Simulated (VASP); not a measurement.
Set up this calculation in VASP 6.6.1, as the native input.

```yaml
Task: single point
Functional: PBEsol
Potentials_or_basis: VASP PAW PBE potentials, release 64 (In_d, Sb)
Cutoff: 500 eV
k_mesh: 10 × 10 × 10
Occupations: gaussian, width 0.1 eV
Spin: no spin polarisation
Dipole_correction: no
Further_INCAR_settings: ALGO = Normal; EDIFF = 1e-06; NBANDS = 16
```

The structure of InSb lies in POSCAR:

```
InSb
1.0
    0.0000000000      3.2273852598      3.2860865877
    3.2273852598      0.0000000000      3.2860865877
    3.2273852598      3.2273852598      0.0000000000
In Sb
1 1
Direct
    0.0000000000      0.0000000000      0.0000000000
    0.2500000000      0.2500000000      0.2500000000
```

This cell differs from its parent crystal: strained cell.

The input as run:

INCAR

```
ALGO     = Normal         # electronic algorithm
EDIFF    = 1E-6           # SCF threshold, eV
ENCUT    = 500            # plane-wave cutoff, eV
GGA      = PS             # functional
GGA_COMPAT= False        
ISIF     = 2              # what is computed and relaxed
ISMEAR   = 0              # smearing method
LASPH    = True           # aspherical terms in the spheres
LCHARG   = False          # write CHGCAR
LREAL    = False          # projectors in reciprocal space
LWAVE    = False          # write WAVECAR
NBANDS   = 16             # bands
NELM     = 120            # most SCF steps
PREC     = Accurate       # precision mode
SIGMA    = 0.1            # smearing width, eV
```

KPOINTS

```
k-points
0
Gamma
  10 10 10
```

Potentials or basis: VASP PAW PBE potentials, release 64 (In_d, Sb).

The run is started by

```bash
$ cat potpaw_PBE.64/In_d/POTCAR potpaw_PBE.64/Sb/POTCAR > POTCAR
$ mpirun -np 1 vasp_std > vasp.out
```

It gave:

The pressure is 0.5 GPa and the band gap on the k mesh is zero (filled and empty bands touch).

Caveat: the cell differs from its parent crystal (strained cell); semilocal functionals underestimate gaps, and a narrow one can read as zero; the PAW data sets were made with another functional, which shifts forces and pressure a little; spin-orbit coupling is left out, which moves the levels of the heavy elements.

It took 100 s on 1 thread of Intel(R) Xeon(R) Processor (Emerald Rapids) (shared host), peak memory 0.27 GiB.
